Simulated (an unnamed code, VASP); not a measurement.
# Ta2Si in VASP and in the unnamed code

```xyz
3
Lattice="4.6178 0.0000 0.0000 -2.3089 3.9991 0.0000 0.0000 0.0000 2.7765" Properties=species:S:1:pos:R:3 pbc="T T T"
Ta    0.0000    2.6661    1.3883
Ta    2.3089    1.3330    1.3883
Si    0.0000    0.0000    0.0000
```

Alike in both runs: task relaxation of cell and atoms; functional PBE; k mesh 6 × 6 × 6; occupations gaussian, width 0.1 eV; no spin polarisation.

|  | VASP | unnamed code |
| --- | --- | --- |
| version | VASP 6.6.1 | unnamed code |
| potentials or method | VASP PAW PBE potentials, release 64 (Ta_pv, Si) | scalar-relativistic, plane waves, PAW |
| plane-wave cutoff (eV) | 500 | 420 |
| valence electrons in the cell | 26 | 30 |

|  | VASP | unnamed code | unnamed code less VASP |
| --- | --- | --- | --- |
| gap on the k mesh at the Fermi level, each at its own relaxed structure (eV) | none | none | - |
| relaxed volume (Å³/atom) | 17.15 | 17.12 | -0.036 |
| relaxed length of the cell vector where the two differ most in proportion (Å) | 2.731 | 2.728 | -0.0024 |

A gap of «none» marks a metal or a gap that the smearing closes. VASP's potentials hold 26 valence electrons a cell and the unnamed code's 30, so a difference there can come from the potentials and not from the codes.

The k mesh is coarse, so the values compare programs but aren't converged. Spin-orbit coupling is off throughout.

Cost of the runs:

|  | VASP | unnamed code |
| --- | --- | --- |
| wall time | not given | 6.3 s |
| run on | 1 core | 1 thread |
| processor | Intel Xeon 8481C | Intel Xeon 6975P-C (Granite Rapids) |
| launch command | `mpirun -np 1 vasp_std > vasp.out` | `dft run input.yaml --threads 1 --pin off --max-ram 2560MiB --backend cpu --events-out ev --progress --plain --runs-dir out` |

Each run was timed once on a shared host, so it is rough. The unnamed code's time covers its whole relaxation, of 5 steps. The unnamed code was a development build.
